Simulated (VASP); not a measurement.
# Al3Cu (P4/mmm) in VASP: relaxation of cell and atoms with r2SCAN

Aim: the relaxation of cell and atoms of Al3Cu with r2SCAN.

Program: VASP 6.6.1. These are calculated values, not measurements. Logs are shortened: lines on timing, memory, paths and dates and some standing lists are left out, and cuts for length are marked.

### 1 The cell of the first run

It takes space group P4/mmm (No. 123, tetragonal). The conventional cell has a = 2.778 Å, b = 2.778 Å, c = 7.513 Å, α = 90.00°, β = 90.00°, γ = 90.00°. Al (site symmetry 4/mmm) has 16 Al at 2.78 to 3.93 Å and 2 Cu at 3.76 Å within 4.0 Å. Al (site symmetry 4mm) has 4 Cu at 2.60 Å and 9 Al at 2.78 to 3.40 Å within 3.4 Å. Cu (site symmetry 4/mmm) has 8 Al at 2.60 Å and 4 Cu at 2.78 Å within 3.4 Å.

### 2 Relaxation of cell and atoms, r2SCAN

The input, POSCAR:

```
Al3Cu
1.0
    2.7784050000      0.0000000000      0.0000000000
    0.0000000000      2.7784050000      0.0000000000
    0.0000000000      0.0000000000      7.5134030000
Al Cu
3 1
Direct
    0.0000000000      0.0000000000      0.5000000000
    0.5000000000      0.5000000000      0.2261160000
    0.5000000000      0.5000000000      0.7738840000
    0.0000000000      0.0000000000      0.0000000000
```

The input, INCAR.step1:

```
SYSTEM = Al3Cu
  PREC = Accurate
  ENCUT = 600
  ISMEAR = -1
  SIGMA = 0.1
  LREAL = .FALSE.
  LASPH = .TRUE.
  NELM = 100
  GGA = PE
  ALGO = Normal
  EDIFF = 1E-4
  LWAVE = .TRUE.
  LCHARG = .FALSE.
```

The input, INCAR.step2:

```
SYSTEM = Al3Cu
  PREC = Accurate
  ENCUT = 600
  EDIFF = 1E-7
  ISMEAR = -1
  SIGMA = 0.1
  LREAL = .FALSE.
  LASPH = .TRUE.
  NELM = 100
  ALGO = Normal
  ISIF = 3
  LWAVE = .FALSE.
  LCHARG = .FALSE.
  METAGGA = R2SCAN
  LMIXTAU = .TRUE.
  IBRION = 2
  NSW = 80
  EDIFFG = -0.01
  ISTART = 1
```

The input, KPOINTS:

```
regular mesh
0
G
  16 16 6
  0 0 0
```

Potentials or basis: VASP PAW PBE potentials, release 64 (Al, Cu).

Run with:

```console
cat potpaw_PBE.64/Al/POTCAR potpaw_PBE.64/Cu/POTCAR > POTCAR
cp INCAR.step1 INCAR
mpirun -np 1 vasp_std > vasp.out
cp INCAR.step2 INCAR
mpirun -np 1 vasp_std > vasp.out
```

OUTCAR:

```text
SYSTEM = Al3Cu
   PREC = Accurate
   ENCUT = 600
   EDIFF = 1E-7
   ISMEAR = -1
   LREAL = .FALSE.
   LASPH = .TRUE.
   NELM = 100
   ISIF = 3
   METAGGA = R2SCAN
   IBRION = 2
   NSW = 80
   EDIFFG = -0.01
   ISTART = 1

 ion  position               nearest neighbor table
   1  0.000  0.000  0.500-   2 2.85   3 2.85   2 2.85   3 2.85   2 2.85   3 2.85   2 2.85   3 2.85

   2  0.500  0.500  0.226-   4 2.60   4 2.60   4 2.60   4 2.60   1 2.85   1 2.85   1 2.85   1 2.85

   3  0.500  0.500  0.774-   4 2.60   4 2.60   4 2.60   4 2.60   1 2.85   1 2.85   1 2.85   1 2.85

   4  0.000  0.000  0.000-   2 2.60   3 2.60   2 2.60   3 2.60   2 2.60   3 2.60   2 2.60   3 2.60

  LATTYP: Found a simple tetragonal cell.
 ALAT       =     2.7784050000
 C/A-ratio  =     2.7042144684

  Lattice vectors:

 A1 = (   2.7784050000,   0.0000000000,   0.0000000000)
 A2 = (   0.0000000000,   2.7784050000,   0.0000000000)
 A3 = (   0.0000000000,   0.0000000000,   7.5134030000)

Analysis of symmetry for initial positions (statically):
=====================================================================
 Subroutine PRICEL returns:
 Original cell was already a primitive cell.

 Routine SETGRP: Setting up the symmetry group for a
 simple tetragonal supercell.

 Subroutine GETGRP returns: Found 16 space group operations
 (whereof 16 operations were pure point group operations)
 out of a pool of 16 trial point group operations.

The static configuration has the point symmetry D_4h.

Analysis of symmetry for dynamics (positions and initial velocities):
=====================================================================
 Subroutine PRICEL returns:
 Original cell was already a primitive cell.

 Routine SETGRP: Setting up the symmetry group for a
 simple tetragonal supercell.

 Subroutine GETGRP returns: Found 16 space group operations
 (whereof 16 operations were pure point group operations)
 out of a pool of 16 trial point group operations.

The dynamic configuration has the point symmetry D_4h.

 Subroutine INISYM returns: Found 16 space group operations
 (whereof 16 operations are pure point group operations),
 and found     1 'primitive' translations

----------------------------------------------------------------------------------------

                                     Primitive cell

  volume of cell :      58.0000

  direct lattice vectors                    reciprocal lattice vectors
     2.778405000  0.000000000  0.000000000     0.359918730  0.000000000  0.000000000
     0.000000000  2.778405000  0.000000000     0.000000000  0.359918730  0.000000000
     0.000000000  0.000000000  7.513403000     0.000000000  0.000000000  0.133095483

  length of vectors
     2.778405000  2.778405000  7.513403000     0.359918730  0.359918730  0.133095483

  position of ions in fractional coordinates (direct lattice)
     0.000000000  0.000000000  0.500000000
     0.500000000  0.500000000  0.226116000
     0.500000000  0.500000000  0.773884000
     0.000000000  0.000000000  0.000000000

  ion indices of the primitive-cell ions
   primitive index   ion index
                 1           1
                 2           2
                 3           3
                 4           4

----------------------------------------------------------------------------------------

 KPOINTS: regular mesh

Automatic generation of k-mesh.
 Grid dimensions read from file:
 generate k-points for:   16   16    6

 Generating k-lattice:

  Cartesian coordinates                     Fractional coordinates (reciprocal lattice)
     0.022494921  0.000000000  0.000000000     0.062500000  0.000000000  0.000000000
     0.000000000  0.022494921  0.000000000     0.000000000  0.062500000  0.000000000
     0.000000000  0.000000000  0.022182580     0.000000000  0.000000000  0.166666667

  Length of vectors
     0.022494921  0.022494921  0.022182580

  Shift w.r.t. Gamma in fractional coordinates (k-lattice)
     0.000000000  0.000000000  0.000000000

 Subroutine IBZKPT returns following result:
 ===========================================

 Found    180 irreducible k-points:

 Following reciprocal coordinates:
            Coordinates               Weight
  0.000000  0.000000  0.000000      1.000000
  0.062500  0.000000  0.000000      4.000000
  0.125000  0.000000  0.000000      4.000000
  0.187500  0.000000  0.000000      4.000000
  0.250000  0.000000  0.000000      4.000000
  0.312500  0.000000  0.000000      4.000000
[... 16 lines left out ...]
  0.437500  0.125000  0.000000      8.000000
  0.500000  0.125000  0.000000      4.000000
 [... further k-points ...]
   k-points           NKPTS =    180   k-points in BZ     NKDIM =    180   number of bands    NBANDS=     14
   number of dos      NEDOS =    301   number of ions     NIONS =      4
   total plane-waves  NPLWV =  34560
   dimension x,y,z NGX =    24 NGY =   24 NGZ =   60
   dimension x,y,z NGXF=    48 NGYF=   48 NGZF=  120
   ions per type =               3   1
   NGX,Y,Z   is equivalent  to a cutoff of  14.36, 14.36, 13.28 a.u.
   NGXF,Y,Z  is equivalent  to a cutoff of  28.72, 28.72, 26.55 a.u.
 SYSTEM =  Al3Cu
   PREC   = accura    normal or accurate (medium, high low for compatibility)
   ISTART =      1    job   : 0-new  1-cont  2-samecut
   ICHARG =      0    charge: 1-file 2-atom 10-const
   ISPIN  =      1    spin polarized calculation?
   LNONCOLLINEAR =      F non collinear calculations
   LSORBIT =      F    spin-orbit coupling
   LASPH  =      T    aspherical Exc in radial PAW
   ENCUT  =  600.0 eV  44.10 Ry    6.64 a.u.   5.55  5.55 15.01*2*pi/ulx,y,z
   NELM   =    100;   NELMIN=  2; NELMDL=  0     # of ELM steps
   EDIFF  = 0.1E-06   stopping-criterion for ELM
   LREAL  =      F    real-space projection
   EDIFFG = -.1E-01   stopping-criterion for IOM
   NSW    =     80    number of steps for IOM
   IBRION =      2    ionic relax: 0-MD 1-quasi-New 2-CG
   NFREE  =      1    steps in history (QN), initial steepest desc. (CG)
   ISIF   =      3    stress and relaxation
   ISYM   =      2    0-nonsym 1-usesym 2-fastsym
   POTIM  = 0.5000    time-step for ionic-motion
   TEBEG  =    0.0;   TEEND  =   0.0 temperature during run
   PSTRESS=    0.0 pullay stress
   NELECT =      20.0000    total number of electrons
   NUPDOWN=      -1.0000    fix difference up-down
   EMIN   =  10.00;   EMAX   =-10.00  energy-range for DOS
   EFERMI =   0.00;   METHOD = LEGACY
   ISMEAR =    -1;   SIGMA  =   0.10  broadening in eV -4-tet -1-fermi 0-gaus
   EFERMI_NEDOS =   21; number of points for ismear=-14 and -15
   IALGO  =     38    algorithm
   IMIX   =      4    mixing-type and parameters
     AMIX     =   0.40;   BMIX     =  1.00
     AMIX_MAG =   1.60;   BMIX_MAG =  1.00
  volume/ion in A,a.u.               =      14.50        97.85
  Fermi-wavevector in a.u.,A,eV,Ry     =   1.148001  2.169407 17.931201  1.317906
  Thomas-Fermi vector in A             =   2.284678
   LORBIT       =      0    0 simple, 1 ext, 2 COOP (PROOUT), +10 PAW based schemes
   METAGGA = R2SCAN    functional components
   LHFCALC =     F    Hartree Fock is set to
   AEXX    =    0.0000 exact exchange contribution
   IVDW    =     0    specifies the selected vdW correction
   LEPSILON=     F    determine dielectric tensor
   LRPA    =     F    only Hartree local field effects (RPA)
 conjugate gradient relaxation of ions
 non-spin polarized calculation
  energy-cutoff  :      600.00
  volume of cell :       58.00
 maximum number of plane-waves:      1974
 NGX is ok and might be reduce to    24

--------------------------------------- Ionic step        1  -------------------------------------------

 number of electron      20.0000017 magnetization

 Free energy of the ion-electron system (eV)
  ---------------------------------------------------
  ext. energy  EPLUGINS =         0.00000000
  ---------------------------------------------------
  free energy    TOTEN  =       -31.42246121 eV

  energy without entropy =      -31.37408589  energy(sigma->0) =      -31.39827355

------------------------ aborting loop because EDIFF is reached ----------------------------------------

  FORCE on cell =-STRESS in cart. coord.  units (eV):
  Direction    XX          YY          ZZ          XY          YZ          ZX
  --------------------------------------------------------------------------------------
  -------------------------------------------------------------------------------------
  Total       -0.0014274     -0.0014274      0.3757604      0.0000000     -0.0000000     -0.0000000
  in kB       -0.0394302     -0.0394302     10.3799143      0.0000000     -0.0000000     -0.0000000
  external PRESSURE =       3.4336846 kB  Pullay stress =       0.0000000 kB
[... 251 lines left out ...]
  energy  without entropy=      -31.3798073962  energy(sigma->0) =      -31.40298121

--------------------------------------- Ionic step        8  -------------------------------------------

 number of electron      20.0000011 magnetization

 Free energy of the ion-electron system (eV)
  ---------------------------------------------------
  ext. energy  EPLUGINS =         0.00000000
  ---------------------------------------------------
  free energy    TOTEN  =       -31.42618626 eV

  energy without entropy =      -31.37974997  energy(sigma->0) =      -31.40296811

 E-fermi :   8.5332     XC(G=0): -11.7056

 val. band max:        8.5270455223   @ k =   0.3750   0.3125   0.1667
 cond. band min:       8.5355964480   @ k =   0.4375   0.1875   0.3333
 fundamental gap:      0.0085509256
 Fermi energy:         8.5332106670

 k-point     1 :       0.0000    0.0000    0.0000
  band No.  band energies     occupation
      1      -3.4014      2.00000
      2      -0.8493      2.00000
      3      -0.4790      2.00000
      4       3.8323      2.00000
      5       3.9005      2.00000
      6       4.7625      2.00000
      7       4.7625      2.00000
      8       5.1571      2.00000
      9       6.5817      2.00000
     10       9.1348      0.00487
     11      15.1499      0.00000
     12      15.6529      0.00000
     13      15.6529      0.00000
     14      16.8268      0.00000
[... 375 lines left out ...]
 k-point    24 :       0.5000    0.1250    0.0000
  band No.  band energies     occupation
      1       1.7093      2.00000
      2       1.8773      2.00000
      3       2.7640      2.00000
      4       3.8556      2.00000
      5       3.9435      2.00000
      6       3.9722      2.00000
      7       4.7932      2.00000
      8       4.9914      2.00000
      9       5.1304      2.00000
     10       6.2568      2.00000
     11       6.6780      2.00000
     12      11.7218      0.00000
     13      12.8416      0.00000
     14      13.1545      0.00000

 [... further k-points ...]

------------------------ aborting loop because EDIFF is reached ----------------------------------------

  FORCE on cell =-STRESS in cart. coord.  units (eV):
  Direction    XX          YY          ZZ          XY          YZ          ZX
  --------------------------------------------------------------------------------------
  -------------------------------------------------------------------------------------
  Total        0.0055060      0.0055060      0.0117547      0.0000000      0.0000000     -0.0000000
  in kB        0.1513920      0.1513920      0.3232053      0.0000000      0.0000000     -0.0000000
  external PRESSURE =       0.2086631 kB  Pullay stress =       0.0000000 kB
[... 19 lines left out ...]
  FREE ENERGIE OF THE ION-ELECTRON SYSTEM (eV)
  ---------------------------------------------------
  free  energy   TOTEN  =       -31.4261862580 eV

  energy  without entropy=      -31.3797499711  energy(sigma->0) =      -31.40296811

 reached required accuracy - stopping structural energy minimisation
```

Run time: 89 min. Hardware: 1 thread of Oxide Virtual Turin-like, shared host; peak memory 0.32 GiB.

What came out:

```yaml
Free_energy: -31.4262 eV
Relaxed_volume: 14.57 Å³/atom
Relaxed_cell: a = 2.775 Å, b = 2.775 Å, c = 7.569 Å, α = 90.00°, β = 90.00°, γ = 90.00°
Space_group_after_relaxing_to_0.1_Å: P4/mmm (No. 123)
Energy_gained_by_relaxing: 0.9 meV/atom
Ionic_steps: 8
Pressure_after_relaxing: 0.0 GPa
Band_gap_on_the_k_mesh: zero (bands 10 and 11 overlap by 6.46 eV)
```

The path:
| step | energy change (eV) | largest force (eV/Å) | pressure (GPa) | volume (Å³) |
| --- | --- | --- | --- | --- |
| 1 | 0.0000 | 0.1179 | 0.34 | 58.00 |
| 2 | -0.0022 | 0.0887 | -0.11 | 58.26 |
| 3 | -0.0027 | 0.0553 | -0.61 | 58.57 |
| 4 | -0.0028 | 0.0635 | -0.48 | 58.49 |
| 5 | -0.0036 | 0.0120 | 0.13 | 58.21 |
| 6 | -0.0036 | 0.0194 | 0.04 | 58.25 |
| 7 | -0.0037 | 0.0106 | 0.03 | 58.26 |
| 8 | -0.0037 | 0.0012 | 0.02 | 58.27 |

Final structure:
```
Al Cu
1.0
     2.77469    0.00000    0.00000
     0.00000    2.77469    0.00000
     0.00000    0.00000    7.56860
Al Cu
3 1
Direct
  0.00000 0.00000 0.50000
  0.50000 0.50000 0.22349
  0.50000 0.50000 0.77651
  0.00000 0.00000 0.00000
```

Levels at points of the mesh, in eV from the Fermi level:
```
           k point  band 7  band 8  band 9  band 10  band 11  band 12  band 13  band 14
(0.00, 0.00, 0.00)   -3.77   -3.38   -1.95     0.60     6.62     7.12     7.12     8.29
(0.50, 0.00, 0.00)   -3.86   -3.83   -3.67    -2.46    -1.94     2.80     4.09     4.36
(0.50, 0.50, 0.00)   -2.75   -0.54   -0.36     0.13     0.13     0.47     0.47     0.64
(0.00, 0.00, 0.50)   -3.77   -3.72   -3.38     4.38     5.94     6.61     7.69     7.69
(0.50, 0.00, 0.50)   -3.86   -3.67   -2.78    -1.10    -1.02     0.08     0.94     9.18
(0.50, 0.50, 0.50)   -1.96   -1.84   -1.84    -0.58    -0.55     0.60     1.94     3.42
```

Caveat: the PAW data sets were made with another functional, which shifts forces and pressure a little.
